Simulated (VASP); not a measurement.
# Rh: electric field gradients with PBEsol

Rh:

```
Rh
1.0
     0.00000    1.88253    1.90155
     1.88253    0.00000    1.90155
     1.88253    1.88253    0.00000
Rh
1
Direct
  0.00000 0.00000 0.00000
```

This cell differs from its parent crystal: equal xx and yy strain of -1 %.

```
Program                : VASP 6.6.1
Task                   : electric field gradients
Functional             : PBEsol
Potentials or basis    : VASP PAW PBE potentials, release 64 (Rh_pv)
Cutoff                 : 400 eV
k mesh                 : 16 × 16 × 16
Occupations            : fermi-dirac, width 0.08 eV
Spin                   : no spin polarisation
Dipole correction      : no
Further INCAR settings : ALGO = Normal; EDIFF = 1e-08; NBANDS = 14
```

| Quantity | Value |
| --- | --- |
| Pressure | -0.4 GPa |
| Band gap on the k mesh | zero (an odd number of electrons rules out a gap without spin polarisation) |
| Largest electric field gradient by atom | Rh +0.9 V/Å² |

Stress tensor (GPa, compression positive):
```
 0.42  0.00  0.00
 0.00  0.42  0.00
 0.00  0.00 -2.18
```

Levels at points of the mesh, in eV from the Fermi level:
```
           k point  band 5  band 6  band 7  band 8  band 9  band 10
(0.00, 0.00, 0.00)   -3.26   -3.15   -3.15   -1.08   -0.94    15.92
(0.50, 0.00, 0.00)   -3.32   -3.20    0.58    0.63    0.64     8.80
(0.50, 0.50, 0.00)   -6.15    0.59    1.03    1.03    3.06    12.30
(0.50, 0.00, 0.50)   -6.16    0.58    0.99    1.09    3.28    12.58
```

Electric field gradients, principal values (V/Å²):
| atom | least | middle | greatest (by size) |
| --- | --- | --- | --- |
| 1 Rh | -0.431 | -0.433 | 0.864 |

Run time: 40 s on 1 thread of Intel Xeon 8481C, with other jobs on the host, peak memory 0.15 GiB.

Caveat: the cell differs from its parent crystal (equal xx and yy strain of -1 %); without QUAD_EFG the Cq values of the log hold for a quadrupole moment of 1 mb, not for the nuclei; the PAW data sets were made with another functional, which shifts forces and pressure a little.
